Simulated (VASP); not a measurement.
A run of VASP 6.6.1 is set up as follows.

The input INCAR:

```
SYSTEM = Na2IF
PREC     = Accurate       ! precision mode
ENCUT    = 520            ! plane-wave cutoff, eV
EDIFF    = 1E-6           ! SCF threshold, eV
ISMEAR   = 0              ! smearing method
SIGMA    = 0.01           ! smearing width, eV
LREAL    = .FALSE.        ! projectors in reciprocal space
LASPH    = .TRUE.         ! aspherical terms in the spheres
NELM     = 60             ! most SCF steps
ALGO     = Normal         ! electronic algorithm
ISIF     = 2              ! what is computed and relaxed
LWAVE    = .FALSE.        ! write WAVECAR
LCHARG   = .FALSE.        ! write CHGCAR
GGA      = PE             ! functional
NBANDS   = 22             ! bands
```

Contents of KPOINTS:

```
regular mesh
0
G
  8 8 8
  0 0 0
```

Contents of POSCAR:

```
Na2IF
1.0
    1.9984997435      1.1538343649      6.4127893046
   -1.9984997435      1.1538343649      6.4127893046
    0.0000000000     -2.3076687297      6.4127893046
F I Na
1 1 2
Direct
    1.0000000000      0.0000000000      0.0000000000
    0.5000000000      0.5000000000      0.5000000000
    0.2727987692      0.2727987692      0.2727987692
    0.7272012308      0.7272012308      0.7272012308
```

Potentials or basis: VASP PAW PBE potentials, release 64 (F, I, Na_pv).

Launch:

```bash
$ cat potpaw_PBE.64/F/POTCAR potpaw_PBE.64/I/POTCAR potpaw_PBE.64/Na_pv/POTCAR > POTCAR
$ mpirun -np 1 vasp_std > vasp.out
```

**Question.** What does it give for the pressure?

**Answer.** 1.0 GPa.

**Question.** Predict the largest force.

**Answer.** 0.023 eV/Å.

**Question.** Predict the band gap on the k mesh.

**Answer.** 1.94 eV.

Stress tensor (GPa, compression positive):
```
0.86 0.00 0.00
0.00 0.86 0.00
0.00 0.00 1.21
```

Caveat: spin-orbit coupling is left out, which moves the levels of the heavy elements. A k mesh can miss the band edges.

The PBE single point behind this (4 atoms in its input) took 13 min on one MPI rank of Intel Xeon 8259CL. The host was shared with other jobs.
